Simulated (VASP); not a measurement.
Crystal: TiO2.

```
CELL_PARAMETERS angstrom
6.15358 -1.88347 0.00000
6.15358 1.88347 0.00000
-1.92833 0.00000 6.32897
ATOMIC_POSITIONS crystal
Ti 0.90007 0.90007 0.28960
Ti 0.19529 0.19529 0.28376
Ti 0.09993 0.09993 0.71040
Ti 0.80471 0.80471 0.71624
O 0.36193 0.36193 0.29340
O 0.26349 0.26349 0.65250
O 0.86719 0.86719 0.99529
O 0.73651 0.73651 0.34750
O 0.94165 0.94165 0.63002
O 0.13281 0.13281 0.00471
O 0.63807 0.63807 0.70660
O 0.05835 0.05835 0.36998
```

| Quantity | Value |
| --- | --- |
| Program | VASP 6.6.1 |
| Task | relaxation of cell and atoms |
| Functional | LDA |
| Potentials or basis | VASP PAW LDA potentials, release 64 (Ti_sv, O) |
| Cutoff | 600 eV |
| k mesh | 8 × 8 × 4 |
| Occupations | fermi-dirac, width 0.05 eV |
| Spin | no spin polarisation |

At the start: pressure -10.9 GPa; volume 12.23 Å³/atom.

**Question.** How do energy, volume and symmetry change on relaxing?

**Answer.** Over 22 steps the energy falls by 24.7 meV/atom and the volume is 11.55 Å³/atom (-5.5 %); space group C2/m (No. 12, to 0.1 Å) before and after.

The path:
```csv
step,energy change (eV),largest force (eV/Å),pressure (GPa),volume (Å³)
1,0.0000,0.2115,-10.93,146.71
2,0.2095,1.1672,17.81,129.69
3,-0.2813,0.4292,-0.24,139.04
4,-0.2814,0.4398,0.00,138.89
5,-0.2783,0.5946,0.26,138.33
6,-0.2896,0.1464,0.09,138.63
7,-0.2939,0.0767,-0.03,138.63
8,-0.2941,0.1085,-0.05,138.62
9,-0.2952,0.0398,0.02,138.56
10,-0.2952,0.0499,0.03,138.55
11,-0.2955,0.0391,0.00,138.57
12,-0.2955,0.0292,0.01,138.56
13,-0.2956,0.0247,0.00,138.57
14,-0.2957,0.0345,-0.01,138.58
15,-0.2957,0.0577,-0.03,138.61
16,-0.2957,0.0456,-0.03,138.59
17,-0.2958,0.0297,-0.02,138.59
18,-0.2959,0.0228,0.00,138.58
19,-0.2959,0.0164,0.02,138.57
20,-0.2960,0.0230,0.04,138.57
21,-0.2960,0.0136,0.02,138.59
22,-0.2960,0.0065,-0.02,138.62
```

Final structure:
```cif
data_structure
_symmetry_space_group_name_H-M 'P 1'
_symmetry_Int_Tables_number 1
_cell_length_a 6.3198
_cell_length_b 6.3198
_cell_length_c 6.4766
_cell_angle_alpha 106.219
_cell_angle_beta 106.219
_cell_angle_gamma 34.077
_cell_volume 138.62
loop_
_atom_site_label
_atom_site_type_symbol
_atom_site_fract_x
_atom_site_fract_y
_atom_site_fract_z
_atom_site_occupancy
Ti1 Ti 0.89892 0.89892 0.29189 1
Ti2 Ti 0.19530 0.19530 0.28563 1
Ti3 Ti 0.10108 0.10108 0.70811 1
Ti4 Ti 0.80470 0.80470 0.71437 1
O1 O 0.36164 0.36164 0.29496 1
O2 O 0.26344 0.26344 0.64967 1
O3 O 0.86635 0.86635 0.99652 1
O4 O 0.73656 0.73656 0.35033 1
O5 O 0.94148 0.94148 0.62943 1
O6 O 0.13365 0.13365 0.00348 1
O7 O 0.63836 0.63836 0.70504 1
O8 O 0.05852 0.05852 0.37057 1
```

The LDA cell relaxation behind this (12 atoms in its input) took 82 min of wall time on 4 MPI ranks of Intel Xeon Platinum 8259CL (Skylake/Cascade Lake). The command was `mpirun -np 4 vasp_std > vasp.out`. The host was shared, so the time is rough.
